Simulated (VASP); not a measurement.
Runs of VASP 6.6.1 on BN. The structure is that of space group Cm (No. 8), or close to it. The cells are those of the table. 

```csv
cell,gap on the mesh (eV),pressure (GPa),largest force (eV/Å)
"a = 2.554, b = 2.554, c = 13.313 Å, angles 105.3, 74.7, 120.0°, 12 atoms",5.28,0.0,1.82
"a = 2.554, b = 2.554, c = 12.814 Å, angles 97.2, 82.8, 120.0°, 12 atoms",2.35,3.1,4.02
"a = 2.554, b = 2.554, c = 13.107 Å, angles 102.7, 77.3, 120.0°, 12 atoms",(c),(b),2.44
"a = 2.554, b = 2.554, c = 12.729 Å, angles 94.3, 85.7, 120.0°, 12 atoms",2.65,2.8,4.83
"a = 2.554, b = 2.554, c = 12.940 Å, angles 99.9, 80.1, 120.0°, 12 atoms",(a),0.3,1.53
```

Alike in all rows: task single point; level PBE; potentials or basis VASP PAW PBE potentials, release 64 (B, N); no spin polarisation; k mesh 10 × 10 × 2; cutoff (eV) 520; smearing gaussian 0.05 eV.

Question: Estimate the missing entries.

Answer: (a) 2.71; (b) 0.1; (c) 2.49.

Caveats: forces of over 1 eV/Å act on the atoms, so gaps and moduli don't describe the material at rest; the stress differs along the axes, from -7 to 20 GPa (at least some runs); the stress differs along the axes, from -6 to 7 GPa (at least some runs); the stress differs along the axes, from -6 to 18 GPa (at least some runs); the stress differs along the axes, from -6 to 8 GPa (at least some runs).

A k mesh can miss the band edges.

Time and hardware: 5 timed runs behind this (PBE single point; inputs of 12 atoms) took 2.3 to 2.7 min of wall time each (median 2.4 min), on one MPI rank of Intel Xeon Platinum 8124M (Skylake/Cascade Lake). Launch command: `mpirun -np 1 vasp_std > vasp.out`. The hosts were shared with other jobs, which can slow a run.
